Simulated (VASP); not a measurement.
# Sn3Bi (Fm-3m) in VASP: further runs

The runs below take Sn3Bi through single point, with LDA.

Program: VASP 6.6.1. These are calculated values, not measurements. Logs are shortened: lines on timing, memory, paths and dates and some standing lists are left out, and cuts for length are marked.

### 1 The cell of the first run

It takes space group Fm-3m (No. 225, cubic). The conventional cell has a = 7.698 Å, b = 7.698 Å, c = 7.698 Å, α = 90.00°, β = 90.00°, γ = 90.00°. Sn (site symmetry m-3m) has 8 Sn at 3.33 Å and 6 Bi at 3.85 Å within 4.4 Å. Within 4.4 Å of Sn (site symmetry -43m) lie 10 Sn at 3.33 to 3.85 Å and 4 Bi at 3.33 Å. Bi (site symmetry m-3m) has 14 Sn at 3.33 to 3.85 Å within 4.4 Å.

### 2 Single point, LDA

Contents of INCAR:

```
ALGO = Normal ; EDIFF = 1E-6
ENCUT = 500 ; GGA = CA
GGA_COMPAT = F ; ISIF = 2
ISMEAR = 1 ; LASPH = T
LCHARG = F ; LREAL = F
LWAVE = F ; NBANDS = 36
NELM = 120 ; PREC = Accurate
SIGMA = 0.1
```

Contents of KPOINTS:

```
k-points
0
Gamma
  4 4 4
```

Contents of POSCAR:

```
Sn3Bi
1.0
    0.0000000000      3.8490170000      3.8490170000
    3.8490170000      0.0000000000      3.8490170000
    3.8490170000      3.8490170000      0.0000000000
Sn Bi
3 1
Direct
    0.0000000000      0.0000000000      0.0000000000
    0.2500000000      0.2500000000      0.2500000000
    0.7500000000      0.7500000000      0.7500000000
    0.5000000000      0.5000000000      0.5000000000
```

Potentials or basis: VASP PAW LDA potentials, release 64 (Sn_d, Bi_d).

On the command line:

```sh
cat potpaw_LDA.64/Sn_d/POTCAR potpaw_LDA.64/Bi_d/POTCAR > POTCAR
mpirun -np 1 vasp_std > vasp.out
```

OUTCAR:

```text
EDIFF = 1E-6
   ENCUT = 500
   GGA = CA
   ISIF = 2
   ISMEAR = 1
   LASPH = T
   LREAL = F
   NELM = 120
   PREC = Accurate

 ion  position               nearest neighbor table
   1  0.000  0.000  0.000-   3 3.33   3 3.33   3 3.33   2 3.33   3 3.33   2 3.33   2 3.33   2 3.33

   2  0.250  0.250  0.250-   1 3.33   1 3.33   1 3.33   1 3.33   4 3.33   4 3.33   4 3.33   4 3.33

   3  0.750  0.750  0.750-   4 3.33   4 3.33   4 3.33   1 3.33   4 3.33   1 3.33   1 3.33   1 3.33

   4  0.500  0.500  0.500-   2 3.33   2 3.33   2 3.33   2 3.33   3 3.33   3 3.33   3 3.33   3 3.33

  LATTYP: Found a face centered cubic cell.
 ALAT       =     7.6980340000

  Lattice vectors:

 A1 = (   0.0000000000,   3.8490170000,   3.8490170000)
 A2 = (   3.8490170000,   0.0000000000,   3.8490170000)
 A3 = (   3.8490170000,   3.8490170000,   0.0000000000)

Analysis of symmetry for initial positions (statically):
=====================================================================
 Subroutine PRICEL returns:
 Original cell was already a primitive cell.

 Routine SETGRP: Setting up the symmetry group for a
 face centered cubic supercell.

 Subroutine GETGRP returns: Found 48 space group operations
 (whereof 48 operations were pure point group operations)
 out of a pool of 48 trial point group operations.

The static configuration has the point symmetry O_h .

Analysis of symmetry for dynamics (positions and initial velocities):
=====================================================================
 Subroutine PRICEL returns:
 Original cell was already a primitive cell.

 Routine SETGRP: Setting up the symmetry group for a
 face centered cubic supercell.

 Subroutine GETGRP returns: Found 48 space group operations
 (whereof 48 operations were pure point group operations)
 out of a pool of 48 trial point group operations.

The dynamic configuration has the point symmetry O_h .

 Subroutine INISYM returns: Found 48 space group operations
 (whereof 48 operations are pure point group operations),
 and found     1 'primitive' translations

----------------------------------------------------------------------------------------

                                     Primitive cell

  volume of cell :     114.0458

  direct lattice vectors                    reciprocal lattice vectors
     0.000000000  3.849017000  3.849017000    -0.129903297  0.129903297  0.129903297
     3.849017000  0.000000000  3.849017000     0.129903297 -0.129903297  0.129903297
     3.849017000  3.849017000  0.000000000     0.129903297  0.129903297 -0.129903297

  length of vectors
     5.443332043  5.443332043  5.443332043     0.224999111  0.224999111  0.224999111

  position of ions in fractional coordinates (direct lattice)
     0.000000000  0.000000000  0.000000000
     0.250000000  0.250000000  0.250000000
     0.750000000  0.750000000  0.750000000
     0.500000000  0.500000000  0.500000000

  ion indices of the primitive-cell ions
   primitive index   ion index
                 1           1
                 2           2
                 3           3
                 4           4

----------------------------------------------------------------------------------------

 KPOINTS: k-points

Automatic generation of k-mesh.
 Grid dimensions read from file:
 generate k-points for:    4    4    4

 Generating k-lattice:

  Cartesian coordinates                     Fractional coordinates (reciprocal lattice)
    -0.032475824  0.032475824  0.032475824     0.250000000  0.000000000  0.000000000
     0.032475824 -0.032475824  0.032475824     0.000000000  0.250000000  0.000000000
     0.032475824  0.032475824 -0.032475824     0.000000000  0.000000000  0.250000000

  Length of vectors
     0.056249778  0.056249778  0.056249778

  Shift w.r.t. Gamma in fractional coordinates (k-lattice)
     0.000000000  0.000000000  0.000000000

 Subroutine IBZKPT returns following result:
 ===========================================

 Found      8 irreducible k-points:

 Following reciprocal coordinates:
            Coordinates               Weight
  0.000000  0.000000  0.000000      1.000000
  0.250000  0.000000  0.000000      8.000000
  0.500000  0.000000  0.000000      4.000000
  0.250000  0.250000  0.000000      6.000000
  0.500000  0.250000  0.000000     24.000000
 -0.250000  0.250000  0.000000     12.000000
  0.500000  0.500000  0.000000      3.000000
 -0.250000  0.500000  0.250000      6.000000
   k-points           NKPTS =      8   k-points in BZ     NKDIM =      8   number of bands    NBANDS=     36
   number of dos      NEDOS =    301   number of ions     NIONS =      4
   total plane-waves  NPLWV =  64000
   dimension x,y,z NGX =    40 NGY =   40 NGZ =   40
   dimension x,y,z NGXF=    80 NGYF=   80 NGZF=   80
   ions per type =               3   1
   NGX,Y,Z   is equivalent  to a cutoff of  12.22, 12.22, 12.22 a.u.
   NGXF,Y,Z  is equivalent  to a cutoff of  24.43, 24.43, 24.43 a.u.
 SYSTEM =  unknown system
   PREC   = accura    normal or accurate (medium, high low for compatibility)
   ISTART =      0    job   : 0-new  1-cont  2-samecut
   ICHARG =      2    charge: 1-file 2-atom 10-const
   ISPIN  =      1    spin polarized calculation?
   LNONCOLLINEAR =      F non collinear calculations
   LSORBIT =      F    spin-orbit coupling
   LASPH  =      T    aspherical Exc in radial PAW
   ENCUT  =  500.0 eV  36.75 Ry    6.06 a.u.   9.92  9.92  9.92*2*pi/ulx,y,z
   NELM   =    120;   NELMIN=  2; NELMDL= -5     # of ELM steps
   EDIFF  = 0.1E-05   stopping-criterion for ELM
   LREAL  =      F    real-space projection
   EDIFFG = 0.1E-04   stopping-criterion for IOM
   NSW    =      0    number of steps for IOM
   IBRION =     -1    ionic relax: 0-MD 1-quasi-New 2-CG
   NFREE  =      0    steps in history (QN), initial steepest desc. (CG)
   ISIF   =      2    stress and relaxation
   ISYM   =      2    0-nonsym 1-usesym 2-fastsym
   POTIM  = 0.5000    time-step for ionic-motion
   TEBEG  =    0.0;   TEEND  =   0.0 temperature during run
   PSTRESS=    0.0 pullay stress
   NELECT =      57.0000    total number of electrons
   NUPDOWN=      -1.0000    fix difference up-down
   EMIN   =  10.00;   EMAX   =-10.00  energy-range for DOS
   EFERMI =   0.00;   METHOD = LEGACY
   ISMEAR =     1;   SIGMA  =   0.10  broadening in eV -4-tet -1-fermi 0-gaus
   EFERMI_NEDOS =   21; number of points for ismear=-14 and -15
   IALGO  =     38    algorithm
   IMIX   =      4    mixing-type and parameters
     AMIX     =   0.40;   BMIX     =  1.00
     AMIX_MAG =   1.60;   BMIX_MAG =  1.00
  volume/ion in A,a.u.               =      28.51       192.40
  Fermi-wavevector in a.u.,A,eV,Ry     =   1.299192  2.455117 22.965266  1.687899
  Thomas-Fermi vector in A             =   2.430472
   LORBIT       =      0    0 simple, 1 ext, 2 COOP (PROOUT), +10 PAW based schemes
   GGA     = CA    functional components
   LHFCALC =     F    Hartree Fock is set to
   AEXX    =    0.0000 exact exchange contribution
   IVDW    =     0    specifies the selected vdW correction
   LEPSILON=     F    determine dielectric tensor
   LRPA    =     F    only Hartree local field effects (RPA)
 non-spin polarized calculation
 Methfessel and Paxton  Order N= 1 SIGMA  =   0.10
  energy-cutoff  :      500.00
  volume of cell :      114.05
 maximum number of plane-waves:      2914
   NGX = 19   NGY = 19   NGZ = 19

 number of electron      56.9999977 magnetization

 Free energy of the ion-electron system (eV)
  ---------------------------------------------------
  ext. energy  EPLUGINS =         0.00000000
  ---------------------------------------------------
  free energy    TOTEN  =       -17.51364830 eV

  energy without entropy =      -17.50983104  energy(sigma->0) =      -17.51237588

 E-fermi :   7.8131     XC(G=0): -10.5288

 val. band max:        7.7478497635   @ k =   0.5000   0.0000   0.0000
 cond. band min:       7.8321371786   @ k =   0.5000   0.0000   0.0000
 fundamental gap:      0.0842874151
 Fermi energy:         7.8131139250

 k-point     1 :       0.0000    0.0000    0.0000
  band No.  band energies     occupation
      1     -15.1767      2.00000
      2     -15.1767      2.00000
      3     -15.1767      2.00000
      4     -15.1656      2.00000
      5     -15.1656      2.00000
      6     -13.8506      2.00000
[... 28 lines left out ...]
     35      11.4979      0.00000
     36      14.6245      0.00000

 k-point     2 :       0.2500    0.0000    0.0000
  band No.  band energies     occupation
      1     -15.1769      2.00000
      2     -15.1769      2.00000
      3     -15.1763      2.00000
      4     -15.1645      2.00000
      5     -15.1645      2.00000
      6     -13.8614      2.00000
[... 28 lines left out ...]
     35      13.1012      0.00000
     36      13.1012      0.00000

 k-point     3 :       0.5000    0.0000    0.0000
  band No.  band energies     occupation
      1     -15.1772      2.00000
      2     -15.1772      2.00000
      3     -15.1758      2.00000
      4     -15.1635      2.00000
      5     -15.1635      2.00000
      6     -13.8699      2.00000
[... 28 lines left out ...]
     35      12.1280      0.00000
     36      12.5820      0.00000

 k-point     4 :       0.2500    0.2500    0.0000
  band No.  band energies     occupation
      1     -15.1770      2.00000
      2     -15.1770      2.00000
      3     -15.1762      2.00000
      4     -15.1646      2.00000
      5     -15.1641      2.00000
      6     -13.8676      2.00000
[... 28 lines left out ...]
     35      12.0189      0.00000
     36      12.6521      0.00000

 k-point     5 :       0.5000    0.2500    0.0000
  band No.  band energies     occupation
      1     -15.1773      2.00000
      2     -15.1770      2.00000
      3     -15.1762      2.00000
      4     -15.1639      2.00000
      5     -15.1631      2.00000
      6     -13.8708      2.00000
[... 28 lines left out ...]
     35      12.1389      0.00000
     36      12.7871      0.00000

 k-point     6 :      -0.2500    0.2500    0.0000
  band No.  band energies     occupation
      1     -15.1772      2.00000
      2     -15.1768      2.00000
      3     -15.1764      2.00000
      4     -15.1639      2.00000
      5     -15.1635      2.00000
      6     -13.8667      2.00000
[... 28 lines left out ...]
     35      12.1694      0.00000
     36      13.4555      0.00000

 k-point     7 :       0.5000    0.5000    0.0000
  band No.  band energies     occupation
      1     -15.1774      2.00000
      2     -15.1774      2.00000
      3     -15.1759      2.00000
      4     -15.1644      2.00000
      5     -15.1627      2.00000
      6     -13.8716      2.00000
[... 28 lines left out ...]
     35      12.5042      0.00000
     36      12.5042      0.00000

 k-point     8 :      -0.2500    0.5000    0.2500
  band No.  band energies     occupation
      1     -15.1774      2.00000
      2     -15.1766      2.00000
      3     -15.1766      2.00000
      4     -15.1640      2.00000
      5     -15.1627      2.00000
      6     -13.8725      2.00000
[... 28 lines left out ...]
     35      11.5738      0.00000
     36      11.5738      0.00000

------------------------ aborting loop because EDIFF is reached ----------------------------------------

  FORCE on cell =-STRESS in cart. coord.  units (eV):
  Direction    XX          YY          ZZ          XY          YZ          ZX
  --------------------------------------------------------------------------------------
  -------------------------------------------------------------------------------------
  Total       -3.1579003     -3.1579003     -3.1579003     -0.0000000      0.0000000     -0.0000000
  in kB      -44.3638788    -44.3638788    -44.3638788     -0.0000000      0.0000000     -0.0000000
  external PRESSURE =     -44.3638788 kB  Pullay stress =       0.0000000 kB

 VOLUME and BASIS-vectors are now :
 -----------------------------------------------------------------------------
  energy-cutoff  :      500.00
  volume of cell :      114.05
      direct lattice vectors                 reciprocal lattice vectors
     0.000000000  3.849017000  3.849017000    -0.129903297  0.129903297  0.129903297
     3.849017000  0.000000000  3.849017000     0.129903297 -0.129903297  0.129903297
     3.849017000  3.849017000  0.000000000     0.129903297  0.129903297 -0.129903297

 POSITION                                       TOTAL-FORCE (eV/Angst)
 -----------------------------------------------------------------------------------
      0.00000      0.00000      0.00000         0.000000     -0.000000     -0.000000
      1.92451      1.92451      1.92451        -0.000000      0.000000     -0.000000
      5.77353      5.77353      5.77353         0.000000     -0.000000      0.000000
      3.84902      3.84902      3.84902         0.000000     -0.000000      0.000000
 -----------------------------------------------------------------------------------
    total drift:                               -0.000000      0.000000      0.000000

  FREE ENERGIE OF THE ION-ELECTRON SYSTEM (eV)
  ---------------------------------------------------
  free  energy   TOTEN  =       -17.5136482959 eV

  energy  without entropy=      -17.5098310368  energy(sigma->0) =      -17.51237588
```

Run time: 31 s. Hardware: 1 thread of Intel Xeon 8481C, shared host; peak memory 0.2 GiB.

Results:

```yaml
Free_energy: -17.5136 eV
Pressure: -4.4 GPa
Band_gap_on_the_k_mesh: zero (an odd number of electrons rules out a gap without spin polarisation)
```

Caveat: the cell stands under tension; spin-orbit coupling is left out, which moves the levels of the heavy elements.

### 3 Single point, LDA, non-collinear spin, zero start, spin-orbit coupling

Contents of INCAR:

```
PREC = Accurate ; ENCUT = 500
EDIFF = 1E-6 ; ISMEAR = 1
SIGMA = 0.1 ; LREAL = F
LASPH = T ; NELM = 200
ALGO = Normal ; ISIF = 2
LWAVE = F ; LCHARG = F
MAGMOM = 0 0 0 0 0 0 0 0 0 0 0 0 ; LORBIT = 11
LSORBIT = T ; GGA_COMPAT = F
LORBMOM = T ; NBANDS = 71
```

Contents of KPOINTS:

```
regular mesh
0
Gamma
  4 4 4
```

POSCAR is that of step 2.

Potentials or basis: VASP PAW LDA potentials, release 64 (Sn_d, Bi_d).

On the command line:

```sh
cat potpaw_LDA.64/Sn_d/POTCAR potpaw_LDA.64/Bi_d/POTCAR > POTCAR
mpirun -np 1 vasp_ncl > vasp.out
```

Wall time 2.7 min (1 thread of Intel Xeon 8481C, shared host); peak memory 0.41 GiB.

It converged, with:

```yaml
Free_energy: -18.5009 eV
Pressure: -4.2 GPa
Net_moment: 0.00 μB per cell
Valence_electrons_inside_the_program's_atomic_spheres: Sn 12.14, 12.15 (each value once); Bi 12.77
```

Moments on the atoms (μB; x, y, z):
```
Sn  0.00 0.00 0.00
Sn  0.00 0.00 0.00
Sn  0.00 0.00 0.00
Bi  0.00 0.00 0.00
```

Caveat: the cell stands under tension.

The gap in the log of VASP goes by the Fermi energy; the results here count the filled bands.